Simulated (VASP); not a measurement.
# Hf (P6_3/mmc) in VASP: single point with PBEsol

Aim: the single point of Hf with PBEsol.

All numbers are computed with VASP 6.6.1; they aren't measurements. Logs are shortened: lines on timing, memory, paths and dates and some standing lists are left out, and cuts for length are marked.

## Step 1: The cell of the first run

The structure is hexagonal, space group P6_3/mmc (No. 194). The conventional cell has a = 3.161 Å, b = 3.161 Å, c = 4.995 Å, α = 90.00°, β = 90.00°, γ = 120.00°. Hf (site symmetry -6m2) has 12 Hf at 3.09 to 3.16 Å within 4.1 Å.

## Step 2: Single point, PBEsol

INCAR

```
PREC     = Accurate       # precision mode
ENCUT    = 500            # plane-wave cutoff, eV
EDIFF    = 1E-6           # SCF threshold, eV
ISMEAR   = 0              # smearing method
SIGMA    = 0.1            # smearing width, eV
LREAL    = F              # projectors in reciprocal space
LASPH    = T              # aspherical terms in the spheres
NELM     = 120            # most SCF steps
ALGO     = Normal         # electronic algorithm
ISIF     = 2              # what is computed and relaxed
LWAVE    = F              # write WAVECAR
LCHARG   = F              # write CHGCAR
GGA      = PS             # functional
NBANDS   = 17             # bands
GGA_COMPAT= F
```

KPOINTS

```
regular mesh
0
Gamma
  15 15 8
```

POSCAR

```
Hf
1.0
    3.1605956811      0.0000000000      0.0000000000
   -1.5802978405      2.7371561509      0.0000000000
    0.0000000000      0.0000000000      4.9951444064
Hf
2
Direct
    0.3333333333      0.6666666667      0.2500000000
    0.6666666667      0.3333333333      0.7500000000
```

Potentials or basis: VASP PAW PBE potentials, release 64 (Hf_pv).

Launch:

```
$ cat potpaw_PBE.64/Hf_pv/POTCAR > POTCAR
$ mpirun -np 1 vasp_std > vasp.out
```

OUTCAR:

```text
PREC = Accurate
   ENCUT = 500
   EDIFF = 1E-6
   ISMEAR = 0
   LREAL = F
   LASPH = T
   NELM = 120
   ISIF = 2
   GGA = PS

 ion  position               nearest neighbor table
   1  0.333  0.667  0.250-   2 3.09   2 3.09   2 3.09   2 3.09   2 3.09   2 3.09
   2  0.667  0.333  0.750-   1 3.09   1 3.09   1 3.09   1 3.09   1 3.09   1 3.09

  LATTYP: Found a hexagonal cell.
 ALAT       =     3.1605956811
 C/A-ratio  =     1.5804439765

  Lattice vectors:

 A1 = (   3.1605956811,   0.0000000000,   0.0000000000)
 A2 = (  -1.5802978405,   2.7371561509,   0.0000000000)
 A3 = (   0.0000000000,   0.0000000000,   4.9951444064)

Analysis of symmetry for initial positions (statically):
=====================================================================
 Subroutine PRICEL returns:
 Original cell was already a primitive cell.

 Routine SETGRP: Setting up the symmetry group for a
 hexagonal supercell.

 Subroutine GETGRP returns: Found 24 space group operations
 (whereof 12 operations were pure point group operations)
 out of a pool of 24 trial point group operations.

The static configuration has the point symmetry D_3d.
 The point group associated with its full space group is D_6h.

Analysis of symmetry for dynamics (positions and initial velocities):
=====================================================================
 Subroutine PRICEL returns:
 Original cell was already a primitive cell.

 Routine SETGRP: Setting up the symmetry group for a
 hexagonal supercell.

 Subroutine GETGRP returns: Found 24 space group operations
 (whereof 12 operations were pure point group operations)
 out of a pool of 24 trial point group operations.

The dynamic configuration has the point symmetry D_3d.
 The point group associated with its full space group is D_6h.

 Subroutine INISYM returns: Found 24 space group operations
 (whereof 12 operations are pure point group operations),
 and found     1 'primitive' translations

----------------------------------------------------------------------------------------

                                     Primitive cell

  volume of cell :      43.2132

  direct lattice vectors                    reciprocal lattice vectors
     3.160595681  0.000000000  0.000000000     0.316396053  0.182671347  0.000000000
    -1.580297841  2.737156151  0.000000000     0.000000000  0.365342693  0.000000000
     0.000000000  0.000000000  4.995144406     0.000000000  0.000000000  0.200194413

  length of vectors
     3.160595681  3.160595681  4.995144406     0.365342693  0.365342693  0.200194413

  position of ions in fractional coordinates (direct lattice)
     0.333333333  0.666666667  0.250000000
     0.666666667  0.333333333  0.750000000

  ion indices of the primitive-cell ions
   primitive index   ion index
                 1           1
                 2           2

----------------------------------------------------------------------------------------

 KPOINTS: regular mesh

Automatic generation of k-mesh.
 Grid dimensions read from file:
 generate k-points for:   15   15    8

 Generating k-lattice:

  Cartesian coordinates                     Fractional coordinates (reciprocal lattice)
     0.021093070  0.012178090  0.000000000     0.066666667  0.000000000  0.000000000
     0.000000000  0.024356180  0.000000000     0.000000000  0.066666667  0.000000000
     0.000000000  0.000000000  0.025024302     0.000000000  0.000000000  0.125000000

  Length of vectors
     0.024356180  0.024356180  0.025024302

  Shift w.r.t. Gamma in fractional coordinates (k-lattice)
     0.000000000  0.000000000  0.000000000

 Subroutine IBZKPT returns following result:
 ===========================================

 Found    135 irreducible k-points:

 Following reciprocal coordinates:
            Coordinates               Weight
  0.000000  0.000000  0.000000      1.000000
  0.066667 -0.000000  0.000000      6.000000
  0.133333 -0.000000  0.000000      6.000000
  0.200000 -0.000000  0.000000      6.000000
  0.266667 -0.000000  0.000000      6.000000
  0.333333 -0.000000  0.000000      6.000000
[... 16 lines left out ...]
  0.333333  0.200000  0.000000     12.000000
  0.400000  0.200000  0.000000      6.000000
 [... further k-points ...]
   k-points           NKPTS =    135   k-points in BZ     NKDIM =    135   number of bands    NBANDS=     17
   number of dos      NEDOS =    301   number of ions     NIONS =      2
   total plane-waves  NPLWV =  20736
   dimension x,y,z NGX =    24 NGY =   24 NGZ =   36
   dimension x,y,z NGXF=    48 NGYF=   48 NGZF=   72
   ions per type =               2
   NGX,Y,Z   is equivalent  to a cutoff of  12.62, 12.62, 11.98 a.u.
   NGXF,Y,Z  is equivalent  to a cutoff of  25.25, 25.25, 23.96 a.u.
 SYSTEM =  unknown system
   PREC   = accura    normal or accurate (medium, high low for compatibility)
   ISTART =      0    job   : 0-new  1-cont  2-samecut
   ICHARG =      2    charge: 1-file 2-atom 10-const
   ISPIN  =      1    spin polarized calculation?
   LNONCOLLINEAR =      F non collinear calculations
   LSORBIT =      F    spin-orbit coupling
   LASPH  =      T    aspherical Exc in radial PAW
   ENCUT  =  500.0 eV  36.75 Ry    6.06 a.u.   5.76  5.76  9.11*2*pi/ulx,y,z
   NELM   =    120;   NELMIN=  2; NELMDL= -5     # of ELM steps
   EDIFF  = 0.1E-05   stopping-criterion for ELM
   LREAL  =      F    real-space projection
   EDIFFG = 0.1E-04   stopping-criterion for IOM
   NSW    =      0    number of steps for IOM
   IBRION =     -1    ionic relax: 0-MD 1-quasi-New 2-CG
   NFREE  =      0    steps in history (QN), initial steepest desc. (CG)
   ISIF   =      2    stress and relaxation
   ISYM   =      2    0-nonsym 1-usesym 2-fastsym
   POTIM  = 0.5000    time-step for ionic-motion
   TEBEG  =    0.0;   TEEND  =   0.0 temperature during run
   PSTRESS=    0.0 pullay stress
   NELECT =      20.0000    total number of electrons
   NUPDOWN=      -1.0000    fix difference up-down
   EMIN   =  10.00;   EMAX   =-10.00  energy-range for DOS
   EFERMI =   0.00;   METHOD = LEGACY
   ISMEAR =     0;   SIGMA  =   0.10  broadening in eV -4-tet -1-fermi 0-gaus
   EFERMI_NEDOS =   21; number of points for ismear=-14 and -15
   IALGO  =     38    algorithm
   IMIX   =      4    mixing-type and parameters
     AMIX     =   0.40;   BMIX     =  1.00
     AMIX_MAG =   1.60;   BMIX_MAG =  1.00
  volume/ion in A,a.u.               =      21.61       145.81
  Fermi-wavevector in a.u.,A,eV,Ry     =   1.266327  2.393012 21.818097  1.603585
  Thomas-Fermi vector in A             =   2.399534
   LORBIT       =      0    0 simple, 1 ext, 2 COOP (PROOUT), +10 PAW based schemes
   GGA     = PS    functional components
   LHFCALC =     F    Hartree Fock is set to
   AEXX    =    0.0000 exact exchange contribution
   IVDW    =     0    specifies the selected vdW correction
   LEPSILON=     F    determine dielectric tensor
   LRPA    =     F    only Hartree local field effects (RPA)
 non-spin polarized calculation
 Gauss-broadening in eV      SIGMA  =   0.10
  energy-cutoff  :      500.00
  volume of cell :       43.21
 maximum number of plane-waves:      1114
 NGX is ok and might be reduce to    24

 number of electron      19.9999997 magnetization

 Free energy of the ion-electron system (eV)
  ---------------------------------------------------
  ext. energy  EPLUGINS =         0.00000000
  ---------------------------------------------------
  free energy    TOTEN  =       -21.01000585 eV

  energy without entropy =      -21.00257424  energy(sigma->0) =      -21.00629005

 E-fermi :   5.0073     XC(G=0): -11.5514

 val. band max:        4.9887452157   @ k =   0.0667   0.0667   0.1250
 cond. band min:       5.0213008692   @ k =   0.0667  -0.0000   0.5000
 fundamental gap:      0.0325556535
 Fermi energy:         5.0072590098

 k-point     1 :       0.0000    0.0000    0.0000
  band No.  band energies     occupation
      1     -26.0117      2.00000
      2     -25.1694      2.00000
      3     -25.1694      2.00000
      4     -25.0288      2.00000
      5     -25.0249      2.00000
      6     -25.0249      2.00000
[... 9 lines left out ...]
     16       7.6822      0.00000
     17      10.5137      0.00000

 k-point     2 :       0.0667   -0.0000    0.0000
  band No.  band energies     occupation
      1     -25.9987      2.00000
      2     -25.1974      2.00000
      3     -25.1788      2.00000
      4     -25.0546      2.00000
      5     -25.0348      2.00000
      6     -25.0285      2.00000
[... 9 lines left out ...]
     16       7.5454      0.00000
     17      10.6275      0.00000

 k-point     3 :       0.1333   -0.0000    0.0000
  band No.  band energies     occupation
      1     -25.9607      2.00000
      2     -25.2766      2.00000
      3     -25.2049      2.00000
      4     -25.1369      2.00000
      5     -25.0528      2.00000
      6     -25.0394      2.00000
[... 9 lines left out ...]
     16       7.5335      0.00000
     17      10.8912      0.00000

 k-point     4 :       0.2000   -0.0000    0.0000
  band No.  band energies     occupation
      1     -25.9010      2.00000
      2     -25.3932      2.00000
      3     -25.2542      2.00000
      4     -25.2419      2.00000
      5     -25.0831      2.00000
      6     -25.0565      2.00000
[... 9 lines left out ...]
     16       8.1302      0.00000
     17      11.1791      0.00000
[... 343 lines left out ...]
      1     -25.6705      2.00000
      2     -25.6389      2.00000
      3     -25.5919      2.00000
      4     -25.3874      2.00000
      5     -25.2464      2.00000
      6     -25.2302      2.00000
[... 9 lines left out ...]
     16      11.1940      0.00000
     17      11.5541      0.00000

 k-point    23 :       0.3333    0.2000    0.0000
  band No.  band energies     occupation
      1     -25.7283      2.00000
      2     -25.5926      2.00000
      3     -25.5658      2.00000
      4     -25.4506      2.00000
      5     -25.3030      2.00000
      6     -25.2602      2.00000
[... 9 lines left out ...]
     16      11.1767      0.00000
     17      12.1495      0.00000

 k-point    24 :       0.4000    0.2000    0.0000
  band No.  band energies     occupation
      1     -25.7484      2.00000
      2     -25.5851      2.00000
      3     -25.5302      2.00000
      4     -25.4813      2.00000
      5     -25.3327      2.00000
      6     -25.2705      2.00000
[... 9 lines left out ...]
     16      11.1697      0.00000
     17      11.6622      0.00000

 [... further k-points ...]
[... 5 lines left out ...]
  --------------------------------------------------------------------------------------
  -------------------------------------------------------------------------------------
  Total       -0.0937194     -0.0937194     -0.1181058     -0.0000000      0.0000000     -0.0000000
  in kB       -3.4747514     -3.4747514     -4.3789019     -0.0000000      0.0000000     -0.0000000
  external PRESSURE =      -3.7761349 kB  Pullay stress =       0.0000000 kB

 VOLUME and BASIS-vectors are now :
 -----------------------------------------------------------------------------
  energy-cutoff  :      500.00
  volume of cell :       43.21
      direct lattice vectors                 reciprocal lattice vectors
     3.160595681  0.000000000  0.000000000     0.316396053  0.182671347  0.000000000
    -1.580297841  2.737156151  0.000000000     0.000000000  0.365342693  0.000000000
     0.000000000  0.000000000  4.995144406     0.000000000  0.000000000  0.200194413

 POSITION                                       TOTAL-FORCE (eV/Angst)
 -----------------------------------------------------------------------------------
     -0.00000      1.82477      1.24879        -0.000000      0.000000      0.000000
      1.58030      0.91239      3.74636         0.000000      0.000000      0.000000
 -----------------------------------------------------------------------------------
    total drift:                               -0.000000      0.000000     -0.000000

  FREE ENERGIE OF THE ION-ELECTRON SYSTEM (eV)
  ---------------------------------------------------
  free  energy   TOTEN  =       -21.0100058499 eV

  energy  without entropy=      -21.0025742416  energy(sigma->0) =      -21.00629005
```

Wall time 68 s (1 thread of Intel Xeon 8481C, shared host); peak memory 0.21 GiB.

What came out:

| Property | Result |
| --- | --- |
| Free energy | -21.0100 eV |
| Pressure | -0.4 GPa |
| Band gap on the k mesh | zero (bands 10 and 11 overlap by 1.61 eV) |

Stress tensor (GPa, compression positive):
```
-0.35  0.00  0.00
 0.00 -0.35  0.00
 0.00  0.00 -0.44
```

Caveat: the PAW data sets were made with another functional, which shifts forces and pressure a little; spin-orbit coupling is left out, which moves the levels of the heavy elements.

The gap in the log of VASP goes by the Fermi energy; the results here count the filled bands.